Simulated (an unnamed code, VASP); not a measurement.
**Ag2PdS2 in VASP and in the unnamed code**

The input INCAR:

```
  PREC = Accurate
  ENCUT = 500
  EDIFF = 1E-6
  ISMEAR = 0
  SIGMA = 0.1
  LREAL = False
  LASPH = True
  NELM = 200
  ALGO = Normal
  ISIF = 2
  LWAVE = False
  LCHARG = True
  ISPIN = 2
  MAGMOM = 1 1 1 1 1 1 0 0 0 0
  LORBIT = 11
  LMAXMIX = 4
  GGA = PE
  LELF = True
  LVHAR = True
  NBANDS = 59
  GGA_COMPAT = False
```

File KPOINTS:

```
Automatic mesh
0
Gamma
  4 4 4
```

The input POSCAR:

```
Ag2PdS2
1.0
    6.5564778779      0.0000000000      0.0000000000
    0.0000000000      6.5564778779      0.0000000000
    0.0000000000      0.0000000000      4.2711680470
Ag Pd S
4 2 4
Direct
    0.6721383414      0.1721383414      0.5000000000
    0.3278616586      0.8278616586      0.5000000000
    0.1721383414      0.3278616586      0.5000000000
    0.8278616586      0.6721383414      0.5000000000
    0.0000000000      0.0000000000      0.0000000000
    0.5000000000      0.5000000000      0.0000000000
    0.1759612585      0.6759612585      0.0000000000
    0.8240387415      0.3240387415      0.0000000000
    0.6759612585      0.8240387415      0.0000000000
    0.3240387415      0.1759612585      0.0000000000
```

Input for the unnamed code:

```yaml
crystal:
  lattice:
    - [6.5564778779, 0.0, 0.0]
    - [0.0, 6.5564778779, 0.0]
    - [0.0, 0.0, 4.271168047]
  atoms:
    - { symbol: Ag, position: [0.6721383414, 0.1721383414, 0.5], spin: 1.0 }
    - { symbol: Ag, position: [0.3278616586, 0.8278616586, 0.5], spin: 1.0 }
    - { symbol: Ag, position: [0.1721383414, 0.3278616586, 0.5], spin: 1.0 }
    - { symbol: Ag, position: [0.8278616586, 0.6721383414, 0.5], spin: 1.0 }
    - { symbol: Pd, position: [0.0, 0.0, 0.0], spin: 1.0 }
    - { symbol: Pd, position: [0.5, 0.5, 0.0], spin: 1.0 }
    - { symbol: S, position: [0.1759612585, 0.6759612585, 0.0] }
    - { symbol: S, position: [0.8240387415, 0.3240387415, 0.0] }
    - { symbol: S, position: [0.6759612585, 0.8240387415, 0.0] }
    - { symbol: S, position: [0.3240387415, 0.1759612585, 0.0] }
basis:
  ecutwfc: 420
kpoints:
  mp_grid: { grid: [4, 4, 4] }
hamiltonian:
  xc: pbe
scf:
  occupations: { method: gaussian, width: 0.1 }
  lower_state_search: "off"
output:
  forces: true
  stress: true
  eigenvalues: true
  populations: true
magnetization:
  spin_polarized: true
```

Change from the starting cell: species swapped into the Nb2B2Mo type (P4/mbm, No. 127).

Alike in both runs: task single point; functional PBE; k mesh 4 × 4 × 4; occupations gaussian, width 0.1 eV; collinear spin.

|  | VASP | unnamed code |
| --- | --- | --- |
| version | VASP 6.6.1 | unnamed code |
| potentials or method | VASP PAW PBE potentials, release 64 (Ag, Pd, S) | scalar-relativistic, plane waves, PAW |
| plane-wave cutoff (eV) | 500 | 420 |
| valence electrons in the cell | 88 | 136 |

VASP gave:

| Quantity | Value |
| --- | --- |
| gap on the k mesh at the Fermi level (eV) | none |
| pressure (GPa) | -0.1 |
| traceless stress, the component that is largest in VASP (GPa) | -1.02 |
| rms of the force components (eV/Å) | 0.055 |
| net moment per atom (μB) | 0.00 |

Problem. Which values does the unnamed code return?

Solution. gap on the k mesh at the Fermi level (eV): none; pressure (GPa): 0.1; traceless stress, the component that is largest in VASP (GPa): -1.01; rms of the force components (eV/Å): 0.059; net moment per atom (μB): 0.00.

Atom by atom the forces differ by 0.004 eV/Å (rms over components). A gap of «none» marks a metal or a gap that the smearing closes. With one functional, cell and mesh, what is left measures potentials, basis and numerics. VASP's potentials hold 88 valence electrons a cell and the unnamed code's 136, so a difference there can come from the potentials and not from the codes. The unnamed code's warnings: seeded moment not kept.

The k mesh is coarse, so the values compare programs but aren't converged.

Run times:

|  | VASP | unnamed code |
| --- | --- | --- |
| wall time | not given | 54 s |
| run on | 1 core | 1 thread |
| processor | Intel Xeon 8259CL | Intel Xeon Platinum 8488C (Sapphire Rapids) |
| launch command | `mpirun -np 1 vasp_std > vasp.out` | `dft run input.yaml --threads 1 --pin off --max-ram 2560MiB --backend cpu --events-out ev --progress --plain --runs-dir out` |

Each run was timed once on a host shared with other jobs, which can slow it. A time includes anything else that the run computed. The unnamed code was a development build. These times show the scale of the cost.
